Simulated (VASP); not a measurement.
# Nd4O (Pm-3m) in VASP: relaxation of cell and atoms with PBE

Aim: the relaxation of cell and atoms of Nd4O with PBE.

Everything below comes from runs of VASP 6.6.1. Logs are shortened: lines on timing, memory, paths and dates and some standing lists are left out, and cuts for length are marked.

## 1. The cell of the first run

The structure is cubic, space group Pm-3m (No. 221). Conventional cell: a = 5.759 Å, b = 5.759 Å, c = 5.759 Å, α = 90.00°, β = 90.00°, γ = 90.00°. Within 3.8 Å of Nd (site symmetry m-3m) lie 6 Nd at 2.88 Å. Nd (site symmetry 4/mmm) has 2 Nd at 2.88 Å within 3.8 Å. Within 5.3 Å of O (site symmetry m-3m) lie 20 Nd at 4.07 to 4.99 Å.

The cell was generated, and may not be a known phase.

## 2. Relaxation of cell and atoms, PBE

INCAR

```
PREC = Accurate
ENCUT = 600
EDIFF = 1E-7
ISMEAR = 0
SIGMA = 0.1
LREAL = False
LASPH = True
NELM = 200
ALGO = Normal
ISIF = 3
LWAVE = False
LCHARG = False
GGA = PE
IBRION = 2
NSW = 100
EDIFFG = -0.01
GGA_COMPAT = False
NELMIN = 4
LMAXMIX = 6
```

KPOINTS

```
regular mesh
0
Gamma
  8 8 8
```

POSCAR

```
Nd4O
1.0
    5.7594278847      0.0000000000      0.0000000000
    0.0000000000      5.7594278847      0.0000000000
    0.0000000000      0.0000000000      5.7594278847
Nd O
4 1
Direct
    0.5000000000      0.5000000000      0.5000000000
    0.0000000000      0.5000000000      0.5000000000
    0.5000000000      0.0000000000      0.5000000000
    0.5000000000      0.5000000000      0.0000000000
    0.0000000000      0.0000000000      0.0000000000
```

Potentials or basis: VASP PAW PBE potentials, release 64 (Nd_3, O), 4f in core.

Started as:

```sh
> cat potpaw_PBE.64/Nd_3/POTCAR potpaw_PBE.64/O/POTCAR > POTCAR
> mpirun -np 1 vasp_std > vasp.out
```

OUTCAR:

```text
PREC = Accurate
   ENCUT = 600
   EDIFF = 1E-7
   ISMEAR = 0
   LREAL = False
   LASPH = True
   NELM = 200
   ISIF = 3
   GGA = PE
   IBRION = 2
   NSW = 100
   EDIFFG = -0.01
   NELMIN = 4

 ion  position               nearest neighbor table
   1  0.500  0.500  0.500-   2 2.88   3 2.88   4 2.88   4 2.88   3 2.88   2 2.88
   2  0.000  0.500  0.500-   1 2.88   1 2.88
   3  0.500  0.000  0.500-   1 2.88   1 2.88
   4  0.500  0.500  0.000-   1 2.88   1 2.88
   5  0.000  0.000  0.000-

  LATTYP: Found a simple cubic cell.
 ALAT       =     5.7594278847

  Lattice vectors:

 A1 = (   5.7594278847,   0.0000000000,   0.0000000000)
 A2 = (   0.0000000000,   5.7594278847,   0.0000000000)
 A3 = (   0.0000000000,   0.0000000000,   5.7594278847)

Analysis of symmetry for initial positions (statically):
=====================================================================
 Subroutine PRICEL returns:
 Original cell was already a primitive cell.

 Routine SETGRP: Setting up the symmetry group for a
 simple cubic supercell.

 Subroutine GETGRP returns: Found 48 space group operations
 (whereof 48 operations were pure point group operations)
 out of a pool of 48 trial point group operations.

The static configuration has the point symmetry O_h .

Analysis of symmetry for dynamics (positions and initial velocities):
=====================================================================
 Subroutine PRICEL returns:
 Original cell was already a primitive cell.

 Routine SETGRP: Setting up the symmetry group for a
 simple cubic supercell.

 Subroutine GETGRP returns: Found 48 space group operations
 (whereof 48 operations were pure point group operations)
 out of a pool of 48 trial point group operations.

The dynamic configuration has the point symmetry O_h .

 Subroutine INISYM returns: Found 48 space group operations
 (whereof 48 operations are pure point group operations),
 and found     1 'primitive' translations

----------------------------------------------------------------------------------------

                                     Primitive cell

  volume of cell :     191.0460

  direct lattice vectors                    reciprocal lattice vectors
     5.759427885  0.000000000  0.000000000     0.173628357  0.000000000  0.000000000
     0.000000000  5.759427885  0.000000000     0.000000000  0.173628357  0.000000000
     0.000000000  0.000000000  5.759427885     0.000000000  0.000000000  0.173628357

  length of vectors
     5.759427885  5.759427885  5.759427885     0.173628357  0.173628357  0.173628357

  position of ions in fractional coordinates (direct lattice)
     0.500000000  0.500000000  0.500000000
     0.000000000  0.500000000  0.500000000
     0.500000000  0.000000000  0.500000000
     0.500000000  0.500000000  0.000000000
     0.000000000  0.000000000  0.000000000

  ion indices of the primitive-cell ions
   primitive index   ion index
                 1           1
                 2           2
                 3           3
                 4           4
                 5           5

----------------------------------------------------------------------------------------

 KPOINTS: regular mesh

Automatic generation of k-mesh.
 Grid dimensions read from file:
 generate k-points for:    8    8    8

 Generating k-lattice:

  Cartesian coordinates                     Fractional coordinates (reciprocal lattice)
     0.021703545  0.000000000  0.000000000     0.125000000  0.000000000  0.000000000
     0.000000000  0.021703545  0.000000000     0.000000000  0.125000000  0.000000000
     0.000000000  0.000000000  0.021703545     0.000000000  0.000000000  0.125000000

  Length of vectors
     0.021703545  0.021703545  0.021703545

  Shift w.r.t. Gamma in fractional coordinates (k-lattice)
     0.000000000  0.000000000  0.000000000

 Subroutine IBZKPT returns following result:
 ===========================================

 Found     35 irreducible k-points:

 Following reciprocal coordinates:
            Coordinates               Weight
  0.000000  0.000000  0.000000      1.000000
  0.125000  0.000000  0.000000      6.000000
  0.250000  0.000000  0.000000      6.000000
  0.375000  0.000000  0.000000      6.000000
  0.500000  0.000000  0.000000      3.000000
  0.125000  0.125000  0.000000     12.000000
[... 16 lines left out ...]
  0.375000  0.375000  0.125000     24.000000
  0.500000  0.375000  0.125000     24.000000
 [... further k-points ...]
   k-points           NKPTS =     35   k-points in BZ     NKDIM =     35   number of bands    NBANDS=     30
   number of dos      NEDOS =    301   number of ions     NIONS =      5
   total plane-waves  NPLWV = 110592
   dimension x,y,z NGX =    48 NGY =   48 NGZ =   48
   dimension x,y,z NGXF=    96 NGYF=   96 NGZF=   96
   ions per type =               4   1
   NGX,Y,Z   is equivalent  to a cutoff of  13.86, 13.86, 13.86 a.u.
   NGXF,Y,Z  is equivalent  to a cutoff of  27.71, 27.71, 27.71 a.u.
 SYSTEM =  unknown system
   PREC   = accura    normal or accurate (medium, high low for compatibility)
   ISTART =      0    job   : 0-new  1-cont  2-samecut
   ICHARG =      2    charge: 1-file 2-atom 10-const
   ISPIN  =      1    spin polarized calculation?
   LNONCOLLINEAR =      F non collinear calculations
   LSORBIT =      F    spin-orbit coupling
   LASPH  =      T    aspherical Exc in radial PAW
   ENCUT  =  600.0 eV  44.10 Ry    6.64 a.u.  11.50 11.50 11.50*2*pi/ulx,y,z
   NELM   =    200;   NELMIN=  4; NELMDL= -5     # of ELM steps
   EDIFF  = 0.1E-06   stopping-criterion for ELM
   LREAL  =      F    real-space projection
   EDIFFG = -.1E-01   stopping-criterion for IOM
   NSW    =    100    number of steps for IOM
   IBRION =      2    ionic relax: 0-MD 1-quasi-New 2-CG
   NFREE  =      1    steps in history (QN), initial steepest desc. (CG)
   ISIF   =      3    stress and relaxation
   ISYM   =      2    0-nonsym 1-usesym 2-fastsym
   POTIM  = 0.5000    time-step for ionic-motion
   TEBEG  =    0.0;   TEEND  =   0.0 temperature during run
   PSTRESS=    0.0 pullay stress
   NELECT =      50.0000    total number of electrons
   NUPDOWN=      -1.0000    fix difference up-down
   EMIN   =  10.00;   EMAX   =-10.00  energy-range for DOS
   EFERMI =   0.00;   METHOD = LEGACY
   ISMEAR =     0;   SIGMA  =   0.10  broadening in eV -4-tet -1-fermi 0-gaus
   EFERMI_NEDOS =   21; number of points for ismear=-14 and -15
   IALGO  =     38    algorithm
   IMIX   =      4    mixing-type and parameters
     AMIX     =   0.40;   BMIX     =  1.00
     AMIX_MAG =   1.60;   BMIX_MAG =  1.00
  volume/ion in A,a.u.               =      38.21       257.85
  Fermi-wavevector in a.u.,A,eV,Ry     =   1.047174  1.978872 14.919785  1.096573
  Thomas-Fermi vector in A             =   2.182043
   LORBIT       =      0    0 simple, 1 ext, 2 COOP (PROOUT), +10 PAW based schemes
   GGA     = PE    functional components
   LHFCALC =     F    Hartree Fock is set to
   AEXX    =    0.0000 exact exchange contribution
   IVDW    =     0    specifies the selected vdW correction
   LEPSILON=     F    determine dielectric tensor
   LRPA    =     F    only Hartree local field effects (RPA)
 conjugate gradient relaxation of ions
 non-spin polarized calculation
 Gauss-broadening in eV      SIGMA  =   0.10
  energy-cutoff  :      600.00
  volume of cell :      191.05
 maximum number of plane-waves:      6432
 NGX is ok and might be reduce to    48

--------------------------------------- Ionic step        1  -------------------------------------------

 number of electron      50.0000001 magnetization

 Free energy of the ion-electron system (eV)
  ---------------------------------------------------
  ext. energy  EPLUGINS =         0.00000000
  ---------------------------------------------------
  free energy    TOTEN  =       -18.64773494 eV

  energy without entropy =      -18.61767905  energy(sigma->0) =      -18.63270700

------------------------ aborting loop because EDIFF is reached ----------------------------------------

  FORCE on cell =-STRESS in cart. coord.  units (eV):
  Direction    XX          YY          ZZ          XY          YZ          ZX
  --------------------------------------------------------------------------------------
  -------------------------------------------------------------------------------------
  Total       -0.2691068     -0.2691068     -0.2691068     -0.0000000     -0.0000000      0.0000000
  in kB       -2.2568219     -2.2568219     -2.2568219     -0.0000000     -0.0000000      0.0000000
  external PRESSURE =      -2.2568219 kB  Pullay stress =       0.0000000 kB
[... 63 lines left out ...]
  energy  without entropy=      -18.6188511561  energy(sigma->0) =      -18.63393071

--------------------------------------- Ionic step        3  -------------------------------------------

 number of electron      50.0000004 magnetization

 Free energy of the ion-electron system (eV)
  ---------------------------------------------------
  ext. energy  EPLUGINS =         0.00000000
  ---------------------------------------------------
  free energy    TOTEN  =       -18.64906569 eV

  energy without entropy =      -18.61887344  energy(sigma->0) =      -18.63396957

 E-fermi :   1.6735     XC(G=0):  -8.4130

 val. band max:        1.6648467682   @ k =   0.5000   0.5000   0.3750
 cond. band min:       1.6738536734   @ k =   0.5000   0.3750   0.3750
 fundamental gap:      0.0090069052
 Fermi energy:         1.6734525845

 k-point     1 :       0.0000    0.0000    0.0000
  band No.  band energies     occupation
      1     -37.1103      2.00000
      2     -36.9692      2.00000
      3     -36.9692      2.00000
      4     -35.0956      2.00000
      5     -19.2990      2.00000
      6     -19.2990      2.00000
[... 781 lines left out ...]
     29       2.6955      0.00000
     30       3.0074      0.00000

 [... further k-points ...]

------------------------ aborting loop because EDIFF is reached ----------------------------------------

  FORCE on cell =-STRESS in cart. coord.  units (eV):
  Direction    XX          YY          ZZ          XY          YZ          ZX
  --------------------------------------------------------------------------------------
  -------------------------------------------------------------------------------------
  Total        0.0127906      0.0127906      0.0127906      0.0000000     -0.0000000     -0.0000000
  in kB        0.1083854      0.1083854      0.1083854      0.0000000     -0.0000000     -0.0000000
  external PRESSURE =       0.1083854 kB  Pullay stress =       0.0000000 kB
[... 20 lines left out ...]
  FREE ENERGIE OF THE ION-ELECTRON SYSTEM (eV)
  ---------------------------------------------------
  free  energy   TOTEN  =       -18.6490656903 eV

  energy  without entropy=      -18.6188734418  energy(sigma->0) =      -18.63396957

 reached required accuracy - stopping structural energy minimisation
```

Run time: 7 min. Hardware: 1 thread of Intel Xeon 6975P-C (Granite Rapids), shared host; peak memory 0.47 GiB.

What came out:

| Quantity | Value |
| --- | --- |
| Free energy | -18.6491 eV |
| Relaxed volume | 37.81 Å³/atom |
| Relaxed cell | a = 5.740 Å, b = 5.740 Å, c = 5.740 Å, α = 90.00°, β = 90.00°, γ = 90.00° |
| Space group after relaxing (to 0.1 Å) | Pm-3m (No. 221) |
| Energy gained by relaxing | 0.3 meV/atom |
| Ionic steps | 3 |
| Pressure after relaxing | 0.0 GPa |
| Band gap on the k mesh | zero (bands 25 and 26 overlap by 1.73 eV) |

Step by step:
| step | energy change (eV) | largest force (eV/Å) | pressure (GPa) | volume (Å³) |
| --- | --- | --- | --- | --- |
| 1 | 0.0000 | 0.0000 | -0.23 | 191.05 |
| 2 | -0.0013 | 0.0000 | -0.05 | 189.56 |
| 3 | -0.0013 | 0.0000 | 0.01 | 189.07 |

Final structure:
```cif
data_structure
_symmetry_space_group_name_H-M 'P 1'
_symmetry_Int_Tables_number 1
_cell_length_a 5.7395
_cell_length_b 5.7395
_cell_length_c 5.7395
_cell_angle_alpha 90.000
_cell_angle_beta 90.000
_cell_angle_gamma 90.000
_cell_volume 189.07
loop_
_atom_site_label
_atom_site_type_symbol
_atom_site_fract_x
_atom_site_fract_y
_atom_site_fract_z
_atom_site_occupancy
Nd1 Nd 0.50000 0.50000 0.50000 1
Nd2 Nd 0.00000 0.50000 0.50000 1
Nd3 Nd 0.50000 0.00000 0.50000 1
Nd4 Nd 0.50000 0.50000 0.00000 1
O1 O 0.00000 0.00000 0.00000 1
```

Caveat: spin-orbit coupling is left out, which moves the levels of the heavy elements; the 4f electrons are frozen in the core, so they carry no moment and show no levels; the run has no spin polarisation. With open d or f shells a metallic result of PBE can be an artefact of self-interaction; +U or a hybrid may open a gap.
